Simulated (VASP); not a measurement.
# Rb in VASP: single point with PBE

Aim: the single point of Rb with PBE.

All numbers are computed with VASP 6.6.1; they aren't measurements. Logs are shortened: lines on timing, memory, paths and dates and some standing lists are left out, and cuts for length are marked.

## 1. The cell of the first run

The cell holds a sublattice, 3 atoms: a = 6.947 Å, b = 6.947 Å, c = 6.947 Å, α = 60.00°, β = 60.00°, γ = 60.00°.

## 2. Single point, PBE

INCAR reads:

```
ALGO     = Normal         # electronic algorithm
EDIFF    = 1E-6           # SCF threshold, eV
ENCUT    = 400            # plane-wave cutoff, eV
GGA      = PE             # functional
GGA_COMPAT= F            
ISIF     = 2              # what is computed and relaxed
ISMEAR   = 0              # smearing method
LASPH    = T              # aspherical terms in the spheres
LCHARG   = T              # write CHGCAR
LELF     = T              # ELF
LREAL    = F              # projectors in reciprocal space
LVHAR    = T            
LWAVE    = F              # write WAVECAR
NBANDS   = 20             # bands
NELM     = 120            # most SCF steps
PREC     = Accurate       # precision mode
SIGMA    = 0.1            # smearing width, eV
```

KPOINTS reads:

```
k-points
0
Gamma
  6 6 6
```

POSCAR reads:

```
Rb
1.0
    0.0000000000      4.9123180000      4.9123180000
    4.9123180000      0.0000000000      4.9123180000
    4.9123180000      4.9123180000      0.0000000000
Rb
3
Direct
    0.2500000000      0.2500000000      0.2500000000
    0.7500000000      0.7500000000      0.7500000000
    0.5000000000      0.5000000000      0.5000000000
```

Potentials or basis: VASP PAW PBE potentials, release 64 (Rb_sv).

Run with:

```bash
$ cat potpaw_PBE.64/Rb_sv/POTCAR > POTCAR
$ mpirun -np 1 vasp_std > vasp.out
```

OUTCAR:

```text
EDIFF = 1E-6
   ENCUT = 400
   GGA = PE
   ISIF = 2
   ISMEAR = 0
   LASPH = T
   LREAL = F
   NELM = 120
   PREC = Accurate

 ion  position               nearest neighbor table
   1  0.250  0.250  0.250-   3 4.25   3 4.25   3 4.25   3 4.25   2 4.91   2 4.91   2 4.91   2 4.91
                             2 4.91   2 4.91
   2  0.750  0.750  0.750-   3 4.25   3 4.25   3 4.25   3 4.25   1 4.91   1 4.91   1 4.91   1 4.91
                             1 4.91   1 4.91
   3  0.500  0.500  0.500-   1 4.25   2 4.25   1 4.25   1 4.25   1 4.25   2 4.25   2 4.25   2 4.25

  LATTYP: Found a face centered cubic cell.
 ALAT       =     9.8246360000

  Lattice vectors:

 A1 = (   0.0000000000,   4.9123180000,   4.9123180000)
 A2 = (   4.9123180000,   0.0000000000,   4.9123180000)
 A3 = (   4.9123180000,   4.9123180000,   0.0000000000)

Analysis of symmetry for initial positions (statically):
=====================================================================
 Subroutine PRICEL returns:
 Original cell was already a primitive cell.

 Routine SETGRP: Setting up the symmetry group for a
 face centered cubic supercell.

 Subroutine GETGRP returns: Found 48 space group operations
 (whereof 48 operations were pure point group operations)
 out of a pool of 48 trial point group operations.

The static configuration has the point symmetry O_h .

Analysis of symmetry for dynamics (positions and initial velocities):
=====================================================================
 Subroutine PRICEL returns:
 Original cell was already a primitive cell.

 Routine SETGRP: Setting up the symmetry group for a
 face centered cubic supercell.

 Subroutine GETGRP returns: Found 48 space group operations
 (whereof 48 operations were pure point group operations)
 out of a pool of 48 trial point group operations.

The dynamic configuration has the point symmetry O_h .

 Subroutine INISYM returns: Found 48 space group operations
 (whereof 48 operations are pure point group operations),
 and found     1 'primitive' translations

----------------------------------------------------------------------------------------

                                     Primitive cell

  volume of cell :     237.0770

  direct lattice vectors                    reciprocal lattice vectors
     0.000000000  4.912318000  4.912318000    -0.101784941  0.101784941  0.101784941
     4.912318000  0.000000000  4.912318000     0.101784941 -0.101784941  0.101784941
     4.912318000  4.912318000  0.000000000     0.101784941  0.101784941 -0.101784941

  length of vectors
     6.947066738  6.947066738  6.947066738     0.176296690  0.176296690  0.176296690

  position of ions in fractional coordinates (direct lattice)
     0.250000000  0.250000000  0.250000000
     0.750000000  0.750000000  0.750000000
     0.500000000  0.500000000  0.500000000

  ion indices of the primitive-cell ions
   primitive index   ion index
                 1           1
                 2           2
                 3           3

----------------------------------------------------------------------------------------

 KPOINTS: k-points

Automatic generation of k-mesh.
 Grid dimensions read from file:
 generate k-points for:    6    6    6

 Generating k-lattice:

  Cartesian coordinates                     Fractional coordinates (reciprocal lattice)
    -0.016964157  0.016964157  0.016964157     0.166666667  0.000000000  0.000000000
     0.016964157 -0.016964157  0.016964157     0.000000000  0.166666667  0.000000000
     0.016964157  0.016964157 -0.016964157     0.000000000  0.000000000  0.166666667

  Length of vectors
     0.029382782  0.029382782  0.029382782

  Shift w.r.t. Gamma in fractional coordinates (k-lattice)
     0.000000000  0.000000000  0.000000000

 Subroutine IBZKPT returns following result:
 ===========================================

 Found     16 irreducible k-points:

 Following reciprocal coordinates:
            Coordinates               Weight
  0.000000  0.000000  0.000000      1.000000
  0.166667  0.000000  0.000000      8.000000
  0.333333  0.000000  0.000000      8.000000
  0.500000  0.000000  0.000000      4.000000
  0.166667  0.166667  0.000000      6.000000
  0.333333  0.166667  0.000000     24.000000
[... 8 lines left out ...]
 -0.333333  0.333333  0.166667     24.000000
 -0.333333  0.500000  0.166667     12.000000
   k-points           NKPTS =     16   k-points in BZ     NKDIM =     16   number of bands    NBANDS=     20
   number of dos      NEDOS =    301   number of ions     NIONS =      3
   total plane-waves  NPLWV = 110592
   dimension x,y,z NGX =    48 NGY =   48 NGZ =   48
   dimension x,y,z NGXF=    96 NGYF=   96 NGZF=   96
   ions per type =               3
   NGX,Y,Z   is equivalent  to a cutoff of  11.49, 11.49, 11.49 a.u.
   NGXF,Y,Z  is equivalent  to a cutoff of  22.97, 22.97, 22.97 a.u.
 SYSTEM =  unknown system
   PREC   = accura    normal or accurate (medium, high low for compatibility)
   ISTART =      0    job   : 0-new  1-cont  2-samecut
   ICHARG =      2    charge: 1-file 2-atom 10-const
   ISPIN  =      1    spin polarized calculation?
   LNONCOLLINEAR =      F non collinear calculations
   LSORBIT =      F    spin-orbit coupling
   LASPH  =      T    aspherical Exc in radial PAW
   ENCUT  =  400.0 eV  29.40 Ry    5.42 a.u.  11.33 11.33 11.33*2*pi/ulx,y,z
   NELM   =    120;   NELMIN=  2; NELMDL= -5     # of ELM steps
   EDIFF  = 0.1E-05   stopping-criterion for ELM
   LREAL  =      F    real-space projection
   EDIFFG = 0.1E-04   stopping-criterion for IOM
   NSW    =      0    number of steps for IOM
   IBRION =     -1    ionic relax: 0-MD 1-quasi-New 2-CG
   NFREE  =      0    steps in history (QN), initial steepest desc. (CG)
   ISIF   =      2    stress and relaxation
   ISYM   =      2    0-nonsym 1-usesym 2-fastsym
   POTIM  = 0.5000    time-step for ionic-motion
   TEBEG  =    0.0;   TEEND  =   0.0 temperature during run
   PSTRESS=    0.0 pullay stress
   NELECT =      27.0000    total number of electrons
   NUPDOWN=      -1.0000    fix difference up-down
   EMIN   =  10.00;   EMAX   =-10.00  energy-range for DOS
   EFERMI =   0.00;   METHOD = LEGACY
   ISMEAR =     0;   SIGMA  =   0.10  broadening in eV -4-tet -1-fermi 0-gaus
   EFERMI_NEDOS =   21; number of points for ismear=-14 and -15
   IALGO  =     38    algorithm
   IMIX   =      4    mixing-type and parameters
     AMIX     =   0.40;   BMIX     =  1.00
     AMIX_MAG =   1.60;   BMIX_MAG =  1.00
  volume/ion in A,a.u.               =      79.03       533.29
  Fermi-wavevector in a.u.,A,eV,Ry     =   0.793535  1.499564  8.567566  0.629698
  Thomas-Fermi vector in A             =   1.899490
   LORBIT       =      0    0 simple, 1 ext, 2 COOP (PROOUT), +10 PAW based schemes
   GGA     = PE    functional components
   LHFCALC =     F    Hartree Fock is set to
   AEXX    =    0.0000 exact exchange contribution
   IVDW    =     0    specifies the selected vdW correction
   LEPSILON=     F    determine dielectric tensor
   LRPA    =     F    only Hartree local field effects (RPA)
 non-spin polarized calculation
 Gauss-broadening in eV      SIGMA  =   0.10
  energy-cutoff  :      400.00
  volume of cell :      237.08
 maximum number of plane-waves:      4333
 NGX is ok and might be reduce to    48
   NGX = 23   NGY = 23   NGZ = 23

 number of electron      27.0000001 magnetization

 Free energy of the ion-electron system (eV)
  ---------------------------------------------------
  ext. energy  EPLUGINS =         0.00000000
  ---------------------------------------------------
  free energy    TOTEN  =        -2.23361111 eV

  energy without entropy =       -2.22405648  energy(sigma->0) =       -2.22883379

 E-fermi :   0.4443     XC(G=0):  -5.7840

 val. band max:        0.3538164659   @ k =  -0.3333   0.1667   0.0000
 cond. band min:       0.4562472617   @ k =  -0.3333   0.3333   0.0000
 fundamental gap:      0.1024307958
 Fermi energy:         0.4442594882

 k-point     1 :       0.0000    0.0000    0.0000
  band No.  band energies     occupation
      1     -28.7613      2.00000
      2     -28.5957      2.00000
      3     -28.5919      2.00000
      4     -12.9052      2.00000
      5     -12.9052      2.00000
      6     -12.9052      2.00000
[... 12 lines left out ...]
     19       2.4296      0.00000
     20       2.4296      0.00000

 k-point     2 :       0.1667    0.0000    0.0000
  band No.  band energies     occupation
      1     -28.7609      2.00000
      2     -28.5957      2.00000
      3     -28.5923      2.00000
      4     -12.9103      2.00000
      5     -12.9103      2.00000
      6     -12.9089      2.00000
[... 12 lines left out ...]
     19       2.2556      0.00000
     20       2.4908      0.00000

 k-point     3 :       0.3333    0.0000    0.0000
  band No.  band energies     occupation
      1     -28.7602      2.00000
      2     -28.5954      2.00000
      3     -28.5933      2.00000
      4     -12.9197      2.00000
      5     -12.9197      2.00000
      6     -12.9105      2.00000
[... 12 lines left out ...]
     19       2.2019      0.00000
     20       2.6904      0.00000

 k-point     4 :       0.5000    0.0000    0.0000
  band No.  band energies     occupation
      1     -28.7598      2.00000
      2     -28.5948      2.00000
      3     -28.5943      2.00000
      4     -12.9240      2.00000
      5     -12.9240      2.00000
      6     -12.9086      2.00000
[... 245 lines left out ...]
 k-point    15 :      -0.3333    0.3333    0.1667
  band No.  band energies     occupation
      1     -28.7595      2.00000
      2     -28.5948      2.00000
      3     -28.5947      2.00000
      4     -12.9425      2.00000
      5     -12.9155      2.00000
      6     -12.9124      2.00000
[... 12 lines left out ...]
     19       2.7186      0.00000
     20       2.7805      0.00000

 k-point    16 :      -0.3333    0.5000    0.1667
  band No.  band energies     occupation
      1     -28.7593      2.00000
      2     -28.5953      2.00000
      3     -28.5943      2.00000
      4     -12.9489      2.00000
      5     -12.9304      2.00000
      6     -12.8935      2.00000
[... 12 lines left out ...]
     19       2.6141      0.00000
     20       2.9719      0.00000

------------------------ aborting loop because EDIFF is reached ----------------------------------------

  FORCE on cell =-STRESS in cart. coord.  units (eV):
  Direction    XX          YY          ZZ          XY          YZ          ZX
  --------------------------------------------------------------------------------------
  -------------------------------------------------------------------------------------
  Total        1.6602644      1.6602644      1.6602644      0.0000000      0.0000000      0.0000000
  in kB       11.2201438     11.2201438     11.2201438      0.0000000      0.0000000      0.0000000
  external PRESSURE =      11.2201438 kB  Pullay stress =       0.0000000 kB

 VOLUME and BASIS-vectors are now :
 -----------------------------------------------------------------------------
  energy-cutoff  :      400.00
  volume of cell :      237.08
      direct lattice vectors                 reciprocal lattice vectors
     0.000000000  4.912318000  4.912318000    -0.101784941  0.101784941  0.101784941
     4.912318000  0.000000000  4.912318000     0.101784941 -0.101784941  0.101784941
     4.912318000  4.912318000  0.000000000     0.101784941  0.101784941 -0.101784941

 POSITION                                       TOTAL-FORCE (eV/Angst)
 -----------------------------------------------------------------------------------
      2.45616      2.45616      2.45616        -0.000000     -0.000000      0.000000
      7.36848      7.36848      7.36848         0.000000      0.000000     -0.000000
      4.91232      4.91232      4.91232        -0.000000      0.000000     -0.000000
 -----------------------------------------------------------------------------------
    total drift:                               -0.000000     -0.000000     -0.000000

  FREE ENERGIE OF THE ION-ELECTRON SYSTEM (eV)
  ---------------------------------------------------
  free  energy   TOTEN  =        -2.2336111079 eV

  energy  without entropy=       -2.2240564774  energy(sigma->0) =       -2.22883379
```

Run time: 43 s. Hardware: 1 thread of AMD EPYC 7R43 (Zen 3), shared host; peak memory 0.27 GiB.

Results:

| Quantity | Value |
| --- | --- |
| Free energy | -2.2336 eV |
| Pressure | 1.1 GPa |
| Band gap on the k mesh | zero (an odd number of electrons rules out a gap without spin polarisation) |

Levels at points of the mesh, in eV from the Fermi level:
| k point | band 10 | band 11 | band 12 | band 13 | band 14 | band 15 | band 16 | band 17 |
| --- | --- | --- | --- | --- | --- | --- | --- | --- |
| (0.00, 0.00, 0.00) | -13.08 | -13.08 | -13.08 | -2.24 | 1.38 | 1.38 | 1.55 | 1.55 |
| (0.50, 0.00, 0.00) | -13.11 | -13.09 | -13.09 | -1.00 | -0.63 | 1.31 | 1.31 | 1.75 |
| (0.50, 0.50, 0.00) | -13.10 | -13.10 | -13.10 | -0.53 | -0.30 | 0.42 | 0.51 | 1.43 |

The gap in the log of VASP goes by the Fermi energy; the results here count the filled bands.